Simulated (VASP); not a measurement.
# Rh (Fd-3m) in VASP: electric field gradients with PBE

Aim: the electric field gradients of Rh with PBE.

Everything below comes from runs of VASP 6.6.1. Logs are shortened: lines on timing, memory, paths and dates and some standing lists are left out, and cuts for length are marked.

### Step 1. The cell of the first run

The structure is cubic, space group Fd-3m (No. 227). The conventional cell has a = 5.604 Å, b = 5.604 Å, c = 5.604 Å, α = 90.00°, β = 90.00°, γ = 90.00°. Rh (site symmetry -43m) has 4 Rh at 2.43 Å within 3.2 Å.

### Step 2. Electric field gradients, PBE (volume scaled by 1.05)

The input, INCAR:

```
PREC = Accurate
ENCUT = 400
EDIFF = 1E-8
ISMEAR = -1
SIGMA = 0.08
LREAL = F
LASPH = T
NELM = 120
ALGO = Normal
ISIF = 2
LWAVE = F
LCHARG = F
GGA = PE
LEFG = T
NBANDS = 22
GGA_COMPAT = F
```

The input, KPOINTS:

```
regular mesh
0
Gamma
  11 11 11
```

The input, POSCAR:

```
Rh
1.0
    0.0000000000      2.8020285642      2.8020285642
    2.8020285642      0.0000000000      2.8020285642
    2.8020285642      2.8020285642      0.0000000000
Rh
2
Direct
    0.0000000000      0.0000000000      0.0000000000
    0.2500000000      0.2500000000      0.2500000000
```

Potentials or basis: VASP PAW PBE potentials, release 64 (Rh_pv).

Launch:

```
> cat potpaw_PBE.64/Rh_pv/POTCAR > POTCAR
> mpirun -np 1 vasp_std > vasp.out
```

OUTCAR:

```text
PREC = Accurate
   ENCUT = 400
   EDIFF = 1E-8
   ISMEAR = -1
   LREAL = F
   LASPH = T
   NELM = 120
   ISIF = 2
   GGA = PE

 ion  position               nearest neighbor table
   1  0.000  0.000  0.000-   2 2.43   2 2.43   2 2.43   2 2.43
   2  0.250  0.250  0.250-   1 2.43   1 2.43   1 2.43   1 2.43

  LATTYP: Found a face centered cubic cell.
 ALAT       =     5.6040571284

  Lattice vectors:

 A1 = (   0.0000000000,   2.8020285642,   2.8020285642)
 A2 = (   2.8020285642,   0.0000000000,   2.8020285642)
 A3 = (   2.8020285642,   2.8020285642,   0.0000000000)

Analysis of symmetry for initial positions (statically):
=====================================================================
 Subroutine PRICEL returns:
 Original cell was already a primitive cell.

 Routine SETGRP: Setting up the symmetry group for a
 face centered cubic supercell.

 Subroutine GETGRP returns: Found 48 space group operations
 (whereof 24 operations were pure point group operations)
 out of a pool of 48 trial point group operations.

The static configuration has the point symmetry T_d .
 The point group associated with its full space group is O_h .

Analysis of symmetry for dynamics (positions and initial velocities):
=====================================================================
 Subroutine PRICEL returns:
 Original cell was already a primitive cell.

 Routine SETGRP: Setting up the symmetry group for a
 face centered cubic supercell.

 Subroutine GETGRP returns: Found 48 space group operations
 (whereof 24 operations were pure point group operations)
 out of a pool of 48 trial point group operations.

The dynamic configuration has the point symmetry T_d .
 The point group associated with its full space group is O_h .

 Subroutine INISYM returns: Found 48 space group operations
 (whereof 24 operations are pure point group operations),
 and found     1 'primitive' translations

----------------------------------------------------------------------------------------

                                     Primitive cell

  volume of cell :      43.9995

  direct lattice vectors                    reciprocal lattice vectors
     0.000000000  2.802028564  2.802028564    -0.178442150  0.178442150  0.178442150
     2.802028564  0.000000000  2.802028564     0.178442150 -0.178442150  0.178442150
[... 123 lines left out ...]
 number of electron      30.0000019 magnetization

 Free energy of the ion-electron system (eV)
  ---------------------------------------------------
  ext. energy  EPLUGINS =         0.00000000
  ---------------------------------------------------
  free energy    TOTEN  =       -12.29626820 eV

  energy without entropy =      -12.21901309  energy(sigma->0) =      -12.25764064

 E-fermi :   5.7457     XC(G=0): -10.8401

 val. band max:        5.7211000548   @ k =   0.4545   0.0909   0.0000
 cond. band min:       5.7724093977   @ k =  -0.2727   0.2727   0.0000
 fundamental gap:      0.0513093430
 Fermi energy:         5.7457072739

 k-point     1 :       0.0000    0.0000    0.0000
  band No.  band energies     occupation
      1     -41.1701      2.00000
      2     -41.1701      2.00000
      3     -41.1701      2.00000
      4     -40.6442      2.00000
      5     -40.6442      2.00000
      6     -40.6442      2.00000
[... 589 lines left out ...]
     21      16.7091      0.00000
     22      19.2716      0.00000

 [... further k-points ...]

------------------------ aborting loop because EDIFF is reached ----------------------------------------

  FORCE on cell =-STRESS in cart. coord.  units (eV):
  Direction    XX          YY          ZZ          XY          YZ          ZX
  --------------------------------------------------------------------------------------
  -------------------------------------------------------------------------------------
  Total       -1.7088395     -1.7088395     -1.7088395      0.0000000      0.0000000      0.0000000
  in kB      -62.2248973    -62.2248973    -62.2248973      0.0000000      0.0000000      0.0000000
  external PRESSURE =     -62.2248973 kB  Pullay stress =       0.0000000 kB

 VOLUME and BASIS-vectors are now :
 -----------------------------------------------------------------------------
  energy-cutoff  :      400.00
  volume of cell :       44.00
      direct lattice vectors                 reciprocal lattice vectors
     0.000000000  2.802028564  2.802028564    -0.178442150  0.178442150  0.178442150
     2.802028564  0.000000000  2.802028564     0.178442150 -0.178442150  0.178442150
     2.802028564  2.802028564  0.000000000     0.178442150  0.178442150 -0.178442150

 POSITION                                       TOTAL-FORCE (eV/Angst)
 -----------------------------------------------------------------------------------
      0.00000      0.00000      0.00000         0.000000      0.000000     -0.000000
      1.40101      1.40101      1.40101        -0.000000     -0.000000      0.000000
 -----------------------------------------------------------------------------------
    total drift:                                0.000000      0.000000      0.000000

  FREE ENERGIE OF THE ION-ELECTRON SYSTEM (eV)
  ---------------------------------------------------
  free  energy   TOTEN  =       -12.2962682021 eV

  energy  without entropy=      -12.2190130855  energy(sigma->0) =      -12.25764064

 Electric field gradients (V/A^2)
---------------------------------------------------------------------
 ion       V_xx      V_yy      V_zz      V_xy      V_xz      V_yz
---------------------------------------------------------------------
   1       0.000    -0.000    -0.000    -0.002    -0.002    -0.002
   2       0.000    -0.000    -0.000    -0.002    -0.002    -0.002
---------------------------------------------------------------------

 Electric field gradients after diagonalization (V/A^2)
 (convention: |V_zz| > |V_xx| > |V_yy|)
----------------------------------------------------------------------
 ion       V_xx      V_yy      V_zz     asymmetry (V_yy - V_xx)/ V_zz
----------------------------------------------------------------------
   1       0.002     0.002    -0.004       0.000
   2       0.002     0.002    -0.004       0.000
----------------------------------------------------------------------

           NMR quadrupolar parameters

 Cq : quadrupolar parameter    Cq=e*Q*V_zz/h
 eta: asymmetry parameters     (V_yy - V_xx)/ V_zz
 Q  : nuclear electric quadrupole moment in mb (millibarn)
----------------------------------------------------------------------
 ion       Cq(MHz)       eta       Q (mb)
----------------------------------------------------------------------
   1      -0.000       0.000       1.000
   2      -0.000       0.000       1.000
----------------------------------------------------------------------
```

OSZICAR:

```text
N       E                     dE             d eps       ncg     rms          rms(c)
DAV:   1     0.258746313796E+03    0.25875E+03   -0.16662E+04  2784   0.117E+03
DAV:   2    -0.773163021725E+01   -0.26648E+03   -0.25646E+03  2668   0.381E+02
DAV:   3    -0.127666231328E+02   -0.50350E+01   -0.50101E+01  2776   0.614E+01
DAV:   4    -0.128116124787E+02   -0.44989E-01   -0.44986E-01  2874   0.586E+00
DAV:   5    -0.128125640993E+02   -0.95162E-03   -0.95161E-03  2848   0.840E-01    0.872E+00
DAV:   6    -0.123144345252E+02    0.49813E+00   -0.18691E+00  2770   0.127E+01    0.353E+00
DAV:   7    -0.123010751782E+02    0.13359E-01   -0.27425E-02  2596   0.160E+00    0.204E+00
DAV:   8    -0.122961450705E+02    0.49301E-02   -0.63868E-03  2788   0.834E-01    0.814E-02
DAV:   9    -0.122962497987E+02   -0.10473E-03   -0.27487E-04  2782   0.163E-01    0.364E-02
DAV:  10    -0.122962679502E+02   -0.18152E-04   -0.21518E-05  2704   0.400E-02    0.290E-03
DAV:  11    -0.122962680905E+02   -0.14026E-06   -0.88574E-07  2976   0.773E-03    0.158E-03
DAV:  12    -0.122962680850E+02    0.54570E-08   -0.18457E-07  2662   0.366E-03    0.469E-04
DAV:  13    -0.122962681582E+02   -0.73213E-07   -0.41020E-09  1878   0.611E-04    0.123E-04
DAV:  14    -0.122962682053E+02   -0.47097E-07   -0.10041E-09  1484   0.241E-04    0.221E-05
DAV:  15    -0.122962682021E+02    0.31778E-08   -0.18311E-10  1400   0.856E-05
   1 F= -.12296268E+02 E0= -.12257641E+02  d E =-.772551E-01
```

Run time: 73 s. Hardware: 1 thread of Intel Xeon 8259CL, shared host; peak memory 0.17 GiB.

What came out:

```
Free energy            : -12.2963 eV
Pressure               : -6.2 GPa
Band gap on the k mesh : zero (band 15 reaches 6.28 eV, above the bottom of band 16 at 5.25 eV)
```

Caveat: without QUAD_EFG the Cq values of the log hold for a quadrupole moment of 1 mb, not for the nuclei.
